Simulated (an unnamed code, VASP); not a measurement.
**PtSe2: VASP beside the unnamed code**

INCAR

```
ALGO     = Normal         # electronic algorithm
DIPOL    = 0.5 0.5 0.500
EDIFF    = 1E-6           # SCF threshold, eV
ENCUT    = 520            # plane-wave cutoff, eV
GGA      = PE             # functional
IDIPOL   = 3            
ISIF     = 2              # what is computed and relaxed
ISMEAR   = 0              # smearing method
IVDW     = 12             # dispersion correction
LASPH    = True           # aspherical terms in the spheres
LCHARG   = False          # write CHGCAR
LDIPOL   = True         
LREAL    = False          # projectors in reciprocal space
LWAVE    = False          # write WAVECAR
NBANDS   = 31             # bands
NELM     = 60             # most SCF steps
PREC     = Accurate       # precision mode
SIGMA    = 0.02           # smearing width, eV
```

Contents of KPOINTS:

```
k-points
0
Gamma
  12 12 1
```

File POSCAR:

```
PtSe2
1.0
    3.7068661496      0.0000000000      0.0000000000
   -1.8534330748      3.2102402540      0.0000000000
    0.0000000000      0.0000000000     43.1977133350
Se Pt
4 2
Direct
    0.6666666667      0.3333333333      0.3969035292
    0.3333333333      0.6666666667      0.4581959535
    0.3333333333      0.6666666667      0.5418040533
    0.6666666667      0.3333333333      0.6030965107
    0.0000000000      0.0000000000      0.4276108747
    0.0000000000      0.0000000000      0.5723890785
```

Input for the unnamed code:

```yaml
crystal:
  lattice:
    - [3.7068661496, 0.0, 0.0]
    - [-1.8534330748, 3.210240254, 0.0]
    - [0.0, 0.0, 43.197713335]
  atoms:
    - { symbol: Se, position: [0.6666666667, 0.3333333333, 0.3969035292] }
    - { symbol: Pt, position: [0.0, 0.0, 0.4276108747] }
    - { symbol: Se, position: [0.3333333333, 0.6666666667, 0.4581959535] }
    - { symbol: Se, position: [0.3333333333, 0.6666666667, 0.5418040533] }
    - { symbol: Pt, position: [0.0, 0.0, 0.5723890785] }
    - { symbol: Se, position: [0.6666666667, 0.3333333333, 0.6030965107] }
  periodic: [true, true, false]
basis:
  ecutwfc: 420
kpoints:
  mp_grid: { grid: [12, 12, 1] }
hamiltonian:
  xc: pbe
  dispersion: d3bj
scf:
  occupations: { method: gaussian, width: 0.02 }
  initial_density: { chi_scale: 0.1 }
  eigensolver: { kind: davidson }
output:
  forces: true
  eigenvalues: true
  stress: true
```

Alike in both runs: task single point; functional PBE; dispersion D3(BJ); k mesh 12 × 12 × 1; occupations gaussian, width 0.02 eV; no spin polarisation.

|  | VASP | unnamed code |
| --- | --- | --- |
| version | VASP 6.6.1 | unnamed code |
| potentials or method | VASP PAW PBE potentials, release 64 (Se, Pt) | scalar-relativistic, plane waves, PAW |
| plane-wave cutoff (eV) | 520 | 420 |
| valence electrons in the cell | 44 | 100 |

|  | VASP | unnamed code | unnamed code less VASP |
| --- | --- | --- | --- |
| gap on the k mesh at the Fermi level (eV) | 0.90 | 0.91 | +0.009 |
| rms of the force components (eV/Å) | 0.004 | 0.003 | -0.0001 |

VASP's potentials hold 44 valence electrons a cell and the unnamed code's 100, so a difference there can come from the potentials and not from the codes. The unnamed code's warnings: structure snapped to symmetry.

Neither program's run includes spin-orbit coupling.

How long it took:

|  | VASP | unnamed code |
| --- | --- | --- |
| wall time | not given | 93 s |
| run on | 1 core | 2 threads |
| processor | Intel Xeon 8259CL | Arm Neoverse N1 |
| launch command | `mpirun -np 1 vasp_std > vasp.out` | `dft run input.yaml --threads 2 --pin off --max-ram 5120MiB --backend cpu --events-out ev --progress --plain --runs-dir out` |

Each time is that of a single run on a host shared with other jobs, which can slow it. A run may also have computed things that aren't shown. The unnamed code was a development build.
